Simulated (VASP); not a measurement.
# Zr2O (P4/mmm) in VASP: single point with PBE

Aim: the single point of Zr2O with PBE.

All numbers are computed with VASP 6.6.1; they aren't measurements. Logs are shortened: lines on timing, memory, paths and dates and some standing lists are left out, and cuts for length are marked.

## 1. The cell of the first run

It takes space group P4/mmm (No. 123, tetragonal). The conventional cell has a = 3.291 Å, b = 3.291 Å, c = 4.242 Å, α = 90.00°, β = 90.00°, γ = 90.00°. Within 2.2 Å of Zr (site symmetry mmm) lie 2 O at 1.65 Å. Within 2.2 Å of O (site symmetry 4/mmm) lie 4 Zr at 1.65 Å.

## 2. Single point, PBE

INCAR

```
SYSTEM = Zr2O
PREC = Accurate ; ENCUT = 520
EDIFF = 1E-7 ; ISMEAR = 0
SIGMA = 0.1 ; LREAL = .False.
LASPH = .True. ; NELM = 60
ALGO = Normal ; ISIF = 2
LWAVE = .False. ; LCHARG = .False.
GGA = PE ; NBANDS = 22
```

KPOINTS

```
Automatic mesh
0
Gamma
  6 6 4
  0 0 0
```

POSCAR

```
Zr2O
1.0
    3.2913916000      0.0000000000      0.0000000000
    0.0000000000      3.2913916000      0.0000000000
    0.0000000000      0.0000000000      4.2417589900
Zr O
2 1
Direct
    0.5000000000      0.0000000000      0.0000000000
    0.0000000000      0.5000000000      0.0000000000
    0.5000000000      0.5000000000      0.0000000000
```

Potentials or basis: VASP PAW PBE potentials, release 64 (Zr_sv, O).

On the command line:

```console
cat potpaw_PBE.64/Zr_sv/POTCAR potpaw_PBE.64/O/POTCAR > POTCAR
mpirun -np 1 vasp_std > vasp.out
```

OUTCAR:

```text
SYSTEM = Zr2O
   PREC = Accurate
   ENCUT = 520
   EDIFF = 1E-7
   ISMEAR = 0
   LREAL = .False.
   LASPH = .True.
   NELM = 60
   ISIF = 2
   GGA = PE

 ion  position               nearest neighbor table
   1  0.500  0.000  0.000-   3 1.65   3 1.65   2 2.33   2 2.33   2 2.33   2 2.33
   2  0.000  0.500  0.000-   3 1.65   3 1.65   1 2.33   1 2.33   1 2.33   1 2.33
   3  0.500  0.500  0.000-   1 1.65   2 1.65   1 1.65   2 1.65

  LATTYP: Found a simple tetragonal cell.
 ALAT       =     3.2913916000
 C/A-ratio  =     1.2887433358

  Lattice vectors:

 A1 = (   3.2913916000,   0.0000000000,   0.0000000000)
 A2 = (   0.0000000000,   3.2913916000,   0.0000000000)
 A3 = (   0.0000000000,   0.0000000000,   4.2417589900)

Analysis of symmetry for initial positions (statically):
=====================================================================
 Subroutine PRICEL returns:
 Original cell was already a primitive cell.

 Routine SETGRP: Setting up the symmetry group for a
 simple tetragonal supercell.

 Subroutine GETGRP returns: Found 16 space group operations
 (whereof 16 operations were pure point group operations)
 out of a pool of 16 trial point group operations.

The static configuration has the point symmetry D_4h.

Analysis of symmetry for dynamics (positions and initial velocities):
=====================================================================
 Subroutine PRICEL returns:
 Original cell was already a primitive cell.

 Routine SETGRP: Setting up the symmetry group for a
 simple tetragonal supercell.

 Subroutine GETGRP returns: Found 16 space group operations
 (whereof 16 operations were pure point group operations)
 out of a pool of 16 trial point group operations.

The dynamic configuration has the point symmetry D_4h.

 Subroutine INISYM returns: Found 16 space group operations
 (whereof 16 operations are pure point group operations),
 and found     1 'primitive' translations

----------------------------------------------------------------------------------------

                                     Primitive cell

  volume of cell :      45.9521

  direct lattice vectors                    reciprocal lattice vectors
     3.291391600  0.000000000  0.000000000     0.303822857  0.000000000  0.000000000
     0.000000000  3.291391600  0.000000000     0.000000000  0.303822857  0.000000000
     0.000000000  0.000000000  4.241758990     0.000000000  0.000000000  0.235751254

  length of vectors
     3.291391600  3.291391600  4.241758990     0.303822857  0.303822857  0.235751254

  position of ions in fractional coordinates (direct lattice)
     0.500000000  0.000000000  0.000000000
     0.000000000  0.500000000  0.000000000
     0.500000000  0.500000000  0.000000000

  ion indices of the primitive-cell ions
   primitive index   ion index
                 1           1
                 2           2
                 3           3

----------------------------------------------------------------------------------------

 KPOINTS: Automatic mesh

Automatic generation of k-mesh.
 Grid dimensions read from file:
 generate k-points for:    6    6    4

 Generating k-lattice:

  Cartesian coordinates                     Fractional coordinates (reciprocal lattice)
     0.050637143  0.000000000  0.000000000     0.166666667  0.000000000  0.000000000
     0.000000000  0.050637143  0.000000000     0.000000000  0.166666667  0.000000000
     0.000000000  0.000000000  0.058937813     0.000000000  0.000000000  0.250000000

  Length of vectors
     0.050637143  0.050637143  0.058937813

  Shift w.r.t. Gamma in fractional coordinates (k-lattice)
     0.000000000  0.000000000  0.000000000

 Subroutine IBZKPT returns following result:
 ===========================================

 Found     30 irreducible k-points:

 Following reciprocal coordinates:
            Coordinates               Weight
  0.000000  0.000000  0.000000      1.000000
  0.166667  0.000000  0.000000      4.000000
  0.333333  0.000000  0.000000      4.000000
  0.500000  0.000000  0.000000      2.000000
  0.166667  0.166667  0.000000      4.000000
  0.333333  0.166667  0.000000      8.000000
[... 16 lines left out ...]
  0.333333  0.000000  0.500000      4.000000
  0.500000  0.000000  0.500000      2.000000
 [... further k-points ...]
   k-points           NKPTS =     30   k-points in BZ     NKDIM =     30   number of bands    NBANDS=     22
   number of dos      NEDOS =    301   number of ions     NIONS =      3
   total plane-waves  NPLWV =  18432
   dimension x,y,z NGX =    24 NGY =   24 NGZ =   32
   dimension x,y,z NGXF=    48 NGYF=   48 NGZF=   64
   ions per type =               2   1
   NGX,Y,Z   is equivalent  to a cutoff of  12.12, 12.12, 12.54 a.u.
   NGXF,Y,Z  is equivalent  to a cutoff of  24.24, 24.24, 25.08 a.u.
 SYSTEM =  Zr2O
   PREC   = accura    normal or accurate (medium, high low for compatibility)
   ISTART =      0    job   : 0-new  1-cont  2-samecut
   ICHARG =      2    charge: 1-file 2-atom 10-const
   ISPIN  =      1    spin polarized calculation?
   LNONCOLLINEAR =      F non collinear calculations
   LSORBIT =      F    spin-orbit coupling
   LASPH  =      T    aspherical Exc in radial PAW
   ENCUT  =  520.0 eV  38.22 Ry    6.18 a.u.   6.12  6.12  7.89*2*pi/ulx,y,z
   NELM   =     60;   NELMIN=  2; NELMDL= -5     # of ELM steps
   EDIFF  = 0.1E-06   stopping-criterion for ELM
   LREAL  =      F    real-space projection
   EDIFFG = 0.1E-05   stopping-criterion for IOM
   NSW    =      0    number of steps for IOM
   IBRION =     -1    ionic relax: 0-MD 1-quasi-New 2-CG
   NFREE  =      0    steps in history (QN), initial steepest desc. (CG)
   ISIF   =      2    stress and relaxation
   ISYM   =      2    0-nonsym 1-usesym 2-fastsym
   POTIM  = 0.5000    time-step for ionic-motion
   TEBEG  =    0.0;   TEEND  =   0.0 temperature during run
   PSTRESS=    0.0 pullay stress
   NELECT =      30.0000    total number of electrons
   NUPDOWN=      -1.0000    fix difference up-down
   EMIN   =  10.00;   EMAX   =-10.00  energy-range for DOS
   EFERMI =   0.00;   METHOD = LEGACY
   ISMEAR =     0;   SIGMA  =   0.10  broadening in eV -4-tet -1-fermi 0-gaus
   EFERMI_NEDOS =   21; number of points for ismear=-14 and -15
   IALGO  =     38    algorithm
   IMIX   =      4    mixing-type and parameters
     AMIX     =   0.40;   BMIX     =  1.00
     AMIX_MAG =   1.60;   BMIX_MAG =  1.00
  volume/ion in A,a.u.               =      15.32       103.37
  Fermi-wavevector in a.u.,A,eV,Ry     =   1.420191  2.683773 27.442184  2.016944
  Thomas-Fermi vector in A             =   2.541133
   LORBIT       =      0    0 simple, 1 ext, 2 COOP (PROOUT), +10 PAW based schemes
   GGA     = PE    functional components
   LHFCALC =     F    Hartree Fock is set to
   AEXX    =    0.0000 exact exchange contribution
   IVDW    =     0    specifies the selected vdW correction
   LEPSILON=     F    determine dielectric tensor
   LRPA    =     F    only Hartree local field effects (RPA)
 non-spin polarized calculation
 Gauss-broadening in eV      SIGMA  =   0.10
  energy-cutoff  :      520.00
  volume of cell :       45.95
 maximum number of plane-waves:      1260
   NGX = 13   NGY = 13   NGZ = 15

 number of electron      29.9999997 magnetization

 Free energy of the ion-electron system (eV)
  ---------------------------------------------------
  ext. energy  EPLUGINS =         0.00000000
  ---------------------------------------------------
  free energy    TOTEN  =        -4.13775404 eV

  energy without entropy =       -4.12168026  energy(sigma->0) =       -4.12971715

 E-fermi :   9.8393     XC(G=0): -11.0501

 val. band max:        9.7453949435   @ k =   0.3333   0.0000   0.2500
 cond. band min:       9.8532151488   @ k =   0.5000   0.1667   0.2500
 fundamental gap:      0.1078202053
 Fermi energy:         9.8393157477

 k-point     1 :       0.0000    0.0000    0.0000
  band No.  band energies     occupation
      1     -40.2290      2.00000
      2     -37.1467      2.00000
      3     -21.1170      2.00000
      4     -21.1170      2.00000
      5     -17.5110      2.00000
      6     -15.3090      2.00000
[... 14 lines left out ...]
     21      16.5742      0.00000
     22      19.2445      0.00000

 k-point     2 :       0.1667    0.0000    0.0000
  band No.  band energies     occupation
      1     -40.0495      2.00000
      2     -37.3817      2.00000
      3     -21.4033      2.00000
      4     -20.9118      2.00000
      5     -17.3620      2.00000
      6     -15.9361      2.00000
[... 14 lines left out ...]
     21      18.4580      0.00000
     22      18.6576      0.00000

 k-point     3 :       0.3333    0.0000    0.0000
  band No.  band energies     occupation
      1     -39.5430      2.00000
      2     -37.9995      2.00000
      3     -21.8269      2.00000
      4     -20.3986      2.00000
      5     -16.9545      2.00000
      6     -16.6288      2.00000
[... 14 lines left out ...]
     21      17.0808      0.00000
     22      17.7628      0.00000

 k-point     4 :       0.5000    0.0000    0.0000
  band No.  band energies     occupation
      1     -38.8886      2.00000
      2     -38.7099      2.00000
      3     -21.9874      2.00000
      4     -20.0471      2.00000
      5     -16.8973      2.00000
      6     -16.8587      2.00000
[... 14 lines left out ...]
     21      15.3398      0.00000
     22      16.2273      0.00000

 k-point     5 :       0.1667    0.1667    0.0000
  band No.  band energies     occupation
      1     -39.8831      2.00000
      2     -37.5663      2.00000
      3     -22.5258      2.00000
      4     -19.6998      2.00000
      5     -17.2246      2.00000
      6     -17.0570      2.00000
[... 417 lines left out ...]
 k-point    22 :       0.1667    0.0000    0.5000
  band No.  band energies     occupation
      1     -40.0482      2.00000
      2     -37.3809      2.00000
      3     -21.4015      2.00000
      4     -20.9102      2.00000
      5     -17.4057      2.00000
      6     -15.9344      2.00000
[... 14 lines left out ...]
     21      15.9799      0.00000
     22      19.8519      0.00000

 k-point    23 :       0.3333    0.0000    0.5000
  band No.  band energies     occupation
      1     -39.5419      2.00000
      2     -37.9987      2.00000
      3     -21.8249      2.00000
      4     -20.3972      2.00000
      5     -16.9928      2.00000
      6     -16.6265      2.00000
[... 14 lines left out ...]
     21      16.4099      0.00000
     22      17.2694      0.00000

 k-point    24 :       0.5000    0.0000    0.5000
  band No.  band energies     occupation
      1     -38.8876      2.00000
      2     -38.7089      2.00000
      3     -21.9854      2.00000
      4     -20.0459      2.00000
      5     -16.8946      2.00000
      6     -16.8570      2.00000
[... 14 lines left out ...]
     21      14.6269      0.00000
     22      15.8702      0.00000

 [... further k-points ...]

------------------------ aborting loop because EDIFF is reached ----------------------------------------

  FORCE on cell =-STRESS in cart. coord.  units (eV):
  Direction    XX          YY          ZZ          XY          YZ          ZX
  --------------------------------------------------------------------------------------
  -------------------------------------------------------------------------------------
  Total       97.5908900     97.5908900     -2.7432004      0.0000000      0.0000000      0.0000000
  in kB     3402.6302547   3402.6302547    -95.6451654      0.0000000      0.0000000      0.0000000
  external PRESSURE =    2236.5384480 kB  Pullay stress =       0.0000000 kB

 VOLUME and BASIS-vectors are now :
 -----------------------------------------------------------------------------
  energy-cutoff  :      520.00
  volume of cell :       45.95
      direct lattice vectors                 reciprocal lattice vectors
     3.291391600  0.000000000  0.000000000     0.303822857  0.000000000  0.000000000
     0.000000000  3.291391600  0.000000000     0.000000000  0.303822857  0.000000000
     0.000000000  0.000000000  4.241758990     0.000000000  0.000000000  0.235751254

 POSITION                                       TOTAL-FORCE (eV/Angst)
 -----------------------------------------------------------------------------------
      1.64570      0.00000      0.00000         0.000000      0.000000      0.000000
      0.00000      1.64570      0.00000         0.000000      0.000000      0.000000
      1.64570      1.64570      0.00000         0.000000      0.000000      0.000000
 -----------------------------------------------------------------------------------
    total drift:                                0.000000      0.000000     -0.000000

  FREE ENERGIE OF THE ION-ELECTRON SYSTEM (eV)
  ---------------------------------------------------
  free  energy   TOTEN  =        -4.1377540437 eV

  energy  without entropy=       -4.1216802551  energy(sigma->0) =       -4.12971715
```

It took 23 s on 1 thread of Intel Xeon 6975P-C, shared host; peak memory 0.16 GiB.

What came out:

| Property | Result |
| --- | --- |
| Free energy | -4.1378 eV |
| Pressure | 223.7 GPa |
| Band gap on the k mesh | zero (band 15 reaches 12.11 eV, above the bottom of band 16 at 8.34 eV) |

Caveat: the k points lie up to 0.37 Å⁻¹ apart.
